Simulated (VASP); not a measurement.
# Cr (Im-3m) in VASP: vibrations by perturbation theory with PBE

Aim: the vibrations by perturbation theory of Cr with PBE.

Everything below comes from runs of VASP 6.6.1. Logs are shortened: lines on timing, memory, paths and dates and some standing lists are left out, and cuts for length are marked.

### 1 The cell of the first run

It takes space group Im-3m (No. 229, cubic). The conventional cell has a = 2.910 Å, b = 2.910 Å, c = 2.910 Å, α = 90.00°, β = 90.00°, γ = 90.00°. Within 3.3 Å of Cr (site symmetry m-3m) lie 14 Cr at 2.52 to 2.91 Å.

### 2 Vibrations by perturbation theory, PBE, collinear spin, antiferromagnetic start

INCAR

```
ALGO = Normal ; EDIFF = 1E-8
ENCUT = 500 ; GGA = PE
GGA_COMPAT = F ; IBRION = 8
ISIF = 2 ; ISMEAR = -1
ISPIN = 2 ; LASPH = T
LCHARG = F ; LMAXMIX = 4
LORBIT = 11 ; LREAL = F
LWAVE = F ; MAGMOM = 1.5 -1.5
NBANDS = 23 ; NELM = 200
NSW = 1 ; PREC = Accurate
SIGMA = 0.05
```

KPOINTS

```
k-points
0
Gamma
  4 4 4
```

POSCAR

```
Cr
1.0
    2.9100000000      0.0000000000      0.0000000000
    0.0000000000      2.9100000000      0.0000000000
    0.0000000000      0.0000000000      2.9100000000
Cr
2
Direct
    0.0000000000      0.0000000000      0.0000000000
    0.5000000000      0.5000000000      0.5000000000
```

Potentials or basis: VASP PAW PBE potentials, release 64 (Cr_pv).

Started as:

```sh
cat potpaw_PBE.64/Cr_pv/POTCAR > POTCAR
mpirun -np 1 vasp_std > vasp.out
```

OUTCAR:

```text
EDIFF = 1E-8
   ENCUT = 500
   GGA = PE
   IBRION = 8
   ISIF = 2
   ISMEAR = -1
   ISPIN = 2
   LASPH = T
   LORBIT = 11
   LREAL = F
   NELM = 200
   NSW = 1
   PREC = Accurate

 ion  position               nearest neighbor table
   1  0.000  0.000  0.000-   2 2.52   2 2.52   2 2.52   2 2.52   2 2.52   2 2.52   2 2.52   2 2.52

   2  0.500  0.500  0.500-   1 2.52   1 2.52   1 2.52   1 2.52   1 2.52   1 2.52   1 2.52   1 2.52

  LATTYP: Found a simple cubic cell.
 ALAT       =     2.9100000000

  Lattice vectors:

 A1 = (   2.9100000000,   0.0000000000,   0.0000000000)
 A2 = (   0.0000000000,   2.9100000000,   0.0000000000)
 A3 = (   0.0000000000,   0.0000000000,   2.9100000000)

Analysis of symmetry for initial positions (statically):
=====================================================================
 Subroutine PRICEL returns following result:

  LATTYP: Found a body centered cubic cell.
 ALAT       =     2.9100000000
[... 12 lines left out ...]
 Subroutine GETGRP returns: Found 48 space group operations
 (whereof 48 operations were pure point group operations)
 out of a pool of 48 trial point group operations.

The static configuration has the point symmetry O_h .

Analysis of symmetry for dynamics (positions and initial velocities):
=====================================================================
 Subroutine PRICEL returns following result:

  LATTYP: Found a body centered cubic cell.
 ALAT       =     2.9100000000
[... 12 lines left out ...]
 Subroutine GETGRP returns: Found 48 space group operations
 (whereof 48 operations were pure point group operations)
 out of a pool of 48 trial point group operations.

The dynamic configuration has the point symmetry O_h .

Analysis of structural, dynamic, and magnetic symmetry:
=====================================================================
 Subroutine PRICEL returns following result:

  LATTYP: Found a body centered cubic cell.
 ALAT       =     2.9100000000
[... 12 lines left out ...]
 Subroutine GETGRP returns: Found 48 space group operations
 (whereof 48 operations were pure point group operations)
 out of a pool of 48 trial point group operations.

The overall configuration has the point symmetry O_h .

 Subroutine INISYM returns: Found 48 space group operations
 (whereof 48 operations are pure point group operations),
 and found     2 'primitive' translations

----------------------------------------------------------------------------------------

                                     Primitive cell

  volume of cell :      12.3211

  direct lattice vectors                    reciprocal lattice vectors
     1.455000000  1.455000000 -1.455000000     0.343642612  0.343642612  0.000000000
    -1.455000000  1.455000000  1.455000000    -0.000000000  0.343642612  0.343642612
     1.455000000 -1.455000000  1.455000000     0.343642612  0.000000000  0.343642612

  length of vectors
     2.520133925  2.520133925  2.520133925     0.485984042  0.485984042  0.485984042

  position of ions in fractional coordinates (direct lattice)
     0.000000000  0.000000000  0.000000000

  ion indices of the primitive-cell ions
   primitive index   ion index
                 1           1

----------------------------------------------------------------------------------------

 KPOINTS: k-points

Automatic generation of k-mesh.
 Grid dimensions read from file:
 generate k-points for:    4    4    4

 Generating k-lattice:

  Cartesian coordinates                     Fractional coordinates (reciprocal lattice)
     0.085910653  0.000000000  0.000000000     0.250000000  0.000000000  0.000000000
[... 83 lines left out ...]

 number of electron      24.0000001 magnetization      -0.0000000

 number of electron      24.0000001 magnetization       0.0000000

 Free energy of the ion-electron system (eV)
  ---------------------------------------------------
  ext. energy  EPLUGINS =         0.00000000
  ---------------------------------------------------
  free energy    TOTEN  =       -19.05924863 eV

  energy without entropy =      -19.05651766  energy(sigma->0) =      -19.05788315

 E-fermi :  10.2157     XC(G=0): -13.2890

 val. band max:       10.0416601417   @ k =   0.5000   0.0000   0.0000
 cond. band min:      10.4017682064   @ k =   0.2500   0.0000   0.0000
 fundamental gap:      0.3601080647
 Fermi energy:        10.2157229572

 spin component 1

 k-point     1 :       0.0000    0.0000    0.0000
  band No.  band energies     occupation
      1     -33.2757      1.00000
      2     -33.2757      1.00000
      3     -33.2757      1.00000
      4     -32.5006      1.00000
      5     -32.5006      1.00000
      6     -32.5006      1.00000
[... 249 lines left out ...]
     22      19.8484      0.00000
     23      19.8484      0.00000
 Fermi energy:        10.2157229572

 spin component 2

 k-point     1 :       0.0000    0.0000    0.0000
  band No.  band energies     occupation
      1     -33.2757      1.00000
      2     -33.2757      1.00000
      3     -33.2757      1.00000
      4     -32.5006      1.00000
      5     -32.5006      1.00000
      6     -32.5006      1.00000
[... 249 lines left out ...]
     22      19.8484      0.00000
     23      19.8484      0.00000

------------------------ aborting loop because EDIFF is reached ----------------------------------------

  FORCE on cell =-STRESS in cart. coord.  units (eV):
  Direction    XX          YY          ZZ          XY          YZ          ZX
  --------------------------------------------------------------------------------------
  -------------------------------------------------------------------------------------
  Total       -2.3293466     -2.3293466     -2.3293466     -0.0000000      0.0000000      0.0000000
  in kB     -151.4487603   -151.4487603   -151.4487603     -0.0000000      0.0000000      0.0000000
  external PRESSURE =    -151.4487603 kB  Pullay stress =       0.0000000 kB

 VOLUME and BASIS-vectors are now :
 -----------------------------------------------------------------------------
  energy-cutoff  :      500.00
  volume of cell :       24.64
      direct lattice vectors                 reciprocal lattice vectors
     2.910000000  0.000000000  0.000000000     0.343642612  0.000000000  0.000000000
     0.000000000  2.910000000  0.000000000     0.000000000  0.343642612  0.000000000
     0.000000000  0.000000000  2.910000000     0.000000000  0.000000000  0.343642612

 POSITION                                       TOTAL-FORCE (eV/Angst)
 -----------------------------------------------------------------------------------
      0.00000      0.00000      0.00000        -0.000000     -0.000000     -0.000000
      1.45500      1.45500      1.45500         0.000000      0.000000      0.000000
 -----------------------------------------------------------------------------------
    total drift:                                0.000000      0.000000     -0.000000

  FREE ENERGIE OF THE ION-ELECTRON SYSTEM (eV)
  ---------------------------------------------------
  free  energy   TOTEN  =       -19.0592486301 eV

  energy  without entropy=      -19.0565176601  energy(sigma->0) =      -19.05788315

[... ionic steps 2 to 3 ...]

--------------------------------------- Ionic step        4  -------------------------------------------

 Free energy of the ion-electron system (eV)
  ---------------------------------------------------
  ---------------------------------------------------
  free energy    TOTEN  =        -0.77408919 eV

  energy without entropy =       -0.77408916

------------------------ aborting loop because EDIFF is reached ----------------------------------------

 INTERNAL STRAIN TENSOR  FOR ION    1  DIRECTION 1   (eV/Angst):
 -----------------------------------------------------------------------------
     0.02280 -0.00000  0.00000
    -0.00000  0.00617  0.00000
     0.00000  0.00000  0.00617

 INTERNAL STRAIN TENSOR FOR ION    2 for displacements in x,y,z  (eV/Angst):
          X           Y           Z          XY          YZ          ZX
  --------------------------------------------------------------------------------
  x     0.00000     0.00000     0.00000     0.00000     0.00000     0.00000
  y     0.00000     0.00000     0.00000     0.00000     0.00000     0.00000
  z     0.00000     0.00000     0.00000     0.00000     0.00000     0.00000

 SECOND DERIVATIVES (NOT SYMMETRIZED)
 ------------------------------------
               1X          1Y          1Z          2X          2Y          2Z
  1X    -5.912590   -0.000000   -0.000000    5.912590    0.000000    0.000000
  1Y    -0.000000   -5.912590   -0.000000    0.000000    5.912590    0.000000
  1Z    -0.000000   -0.000000   -5.912590    0.000000    0.000000    5.912590
  2X     5.912590    0.000000    0.000000   -5.912590   -0.000000   -0.000000
  2Y     0.000000    5.912590    0.000000   -0.000000   -5.912590   -0.000000
  2Z     0.000000    0.000000    5.912590   -0.000000   -0.000000   -5.912590

 Eigenvectors and eigenvalues of the dynamical matrix
 ----------------------------------------------------

   1 f  =    7.455377 THz    46.843517 2PiTHz  248.684616 cm-1    30.832949 meV
             X         Y         Z           dx          dy          dz
      0.000000  0.000000  0.000000     0.695300    0.128677    0.000000
      1.455000  1.455000  1.455000    -0.695300   -0.128677    0.000000
[... 21 lines left out ...]
   6 f  =    0.000000 THz     0.000000 2PiTHz    0.000000 cm-1     0.000000 meV
             X         Y         Z           dx          dy          dz
      0.000000  0.000000  0.000000     0.000000    0.000000    0.707107
      1.455000  1.455000  1.455000    -0.000000    0.000000    0.707107

--------------------------------------------------------------------------------------------------------

 ELASTIC MODULI CONTR FROM IONIC RELAXATION (kBar)
 Direction    XX          YY          ZZ          XY          YZ          ZX
 --------------------------------------------------------------------------------
 XX           0.0000      0.0000      0.0000      0.0000      0.0000      0.0000
 YY           0.0000      0.0000      0.0000      0.0000      0.0000      0.0000
 ZZ           0.0000      0.0000      0.0000      0.0000      0.0000      0.0000
 XY           0.0000      0.0000      0.0000      0.0000      0.0000      0.0000
 YZ           0.0000      0.0000      0.0000      0.0000      0.0000      0.0000
 ZX           0.0000      0.0000      0.0000      0.0000      0.0000      0.0000
 --------------------------------------------------------------------------------

 total charge

# of ion       s       p       d       tot
------------------------------------------
    1        0.414   6.352   4.167  10.933
    2        0.414   6.352   4.167  10.933
--------------------------------------------------
tot          0.828  12.705   8.334  21.866

 magnetization (x)

# of ion       s       p       d       tot
------------------------------------------
    1        0.006   0.005   0.565   0.577
    2       -0.006  -0.005  -0.565  -0.577
--------------------------------------------------
tot          0.000   0.000   0.000   0.000
```

It took 2.4 min on 1 thread of Intel Xeon 8481C, shared host; peak memory 0.18 GiB.

Results:

```
Net moment                                            : 0.00 μB per cell
Site moments                                          : Cr +0.58, -0.58 μB
Valence electrons inside the program's atomic spheres : Cr 10.93
Highest phonon frequency at Γ                         : 249 cm⁻¹
```

Phonon frequencies in cm⁻¹ (negative: imaginary):
```
              q point        frequencies
(0.000, 0.000, 0.000)  0 0 0 249 249 249
```

Caveat: the k points lie up to 0.54 Å⁻¹ apart; the cell stands under pressure or tension, which shifts response properties; the antiferromagnetic order is the one typed at the start, and another may lie lower.
